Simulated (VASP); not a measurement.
Crystal: Sc.

```
CELL_PARAMETERS angstrom
-1.91721 1.91721 1.71760
1.91721 -1.91721 1.71760
1.91721 1.91721 -1.71760
ATOMIC_POSITIONS crystal
Sc 0.00000 0.00000 0.00000
```

Base run:

```yaml
Program: VASP 6.6.1
Functional: PBE
Potentials_or_basis: VASP PAW PBE potentials, release 64 (Sc_sv)
Cutoff: 520 eV
k_mesh: 16 × 16 × 16
Occupations: gaussian, width 0.1 eV
Spin: no spin polarisation
```

Its results: band gap on the k mesh zero (an odd number of electrons rules out a gap without spin polarisation); pressure -0.8 GPa.

Question: After a change of settings the same cell gave: band gap on the k mesh zero (an odd number of electrons rules out a gap without spin polarisation); pressure -2.9 GPa. Which change was it?
A. functional from PBE to r2SCAN
B. functional from PBE to LDA; potentials or basis from VASP PAW PBE potentials, release 64 (Sc_sv) to VASP PAW LDA potentials, release 64 (Sc_sv)
C. functional from PBE to PBEsol

Answer: C.

PBEsol binds more tightly than PBE, so the same cell stands under less pressure.

Caveats: the PAW data sets were made with another functional, which shifts forces and pressure a little (at least some runs).

Wall-clock times: PBEsol single point, 34 s; LDA single point, 34 s; PBE single point, 39 s; r2SCAN single point, 2.4 min. They ran on one MPI rank of Intel Xeon Platinum 8259CL (Skylake/Cascade Lake). Launch command: `mpirun -np 1 vasp_std > vasp.out`. The times give a sense of scale, and aren't a controlled comparison. The hosts were shared with other jobs, which can slow a run.
